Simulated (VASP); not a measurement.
Crystal: GaSb.

```xyz
2
Lattice="0.0000 3.0686 3.0686 3.0686 0.0000 3.0686 3.0686 3.0686 0.0000" Properties=species:S:1:pos:R:3 pbc="T T T"
Ga    0.0000    0.0000    0.0000
Sb    4.6029    4.6029    4.6029
```

```yaml
Program: VASP 6.6.1
Task: relaxation of cell and atoms
Functional: PBE
Potentials_or_basis: VASP PAW PBE potentials, release 64 (Ga_d, Sb)
Cutoff: 500 eV
k_mesh: 12 × 12 × 12
Occupations: gaussian, width 0.1 eV
Spin: no spin polarisation
```

At the start: pressure 1.9 GPa; volume 28.89 Å³/atom.

Question: How do energy, volume and symmetry change on relaxing?

Answer: Over 12 steps the energy falls by 6.5 meV/atom and the volume is 30.02 Å³/atom (+3.9 %); space group F-43m (No. 216, to 0.1 Å) before and after.

The path:
| step | energy change (eV) | largest force (eV/Å) | pressure (GPa) | volume (Å³) |
| --- | --- | --- | --- | --- |
| 1 | 0.0000 | 0.0000 | 1.90 | 57.79 |
| 2 | -0.0120 | 0.0000 | -0.47 | 60.70 |
| 3 | -0.0129 | 0.0000 | -0.02 | 60.05 |
| 4 | -0.0129 | 0.0000 | 0.06 | 60.01 |
| 5 | -0.0129 | 0.0000 | 0.03 | 60.01 |
| 6 | -0.0129 | 0.0000 | 0.03 | 60.01 |
| 7 | -0.0129 | 0.0000 | 0.03 | 60.01 |
| 8 | -0.0129 | 0.0000 | 0.03 | 60.01 |
| 9 | -0.0129 | 0.0000 | 0.03 | 60.02 |
| 10 | -0.0129 | 0.0000 | 0.03 | 60.02 |
| 11 | -0.0129 | 0.0000 | 0.02 | 60.03 |
| 12 | -0.0129 | 0.0000 | 0.00 | 60.04 |

Final structure:
```
Ga Sb
1.0
     0.00000    3.10792    3.10792
     3.10792    0.00000    3.10792
     3.10792    3.10792    0.00000
Ga Sb
1 1
Direct
  0.00000 0.00000 0.00000
  0.75000 0.75000 0.75000
```

Run time: the PBE cell relaxation behind this (2 atoms in its input) took 4.3 min of wall time on one MPI rank of Intel Xeon 8481C. Command: `mpirun -np 1 vasp_std > vasp.out`. The host was shared with other jobs.
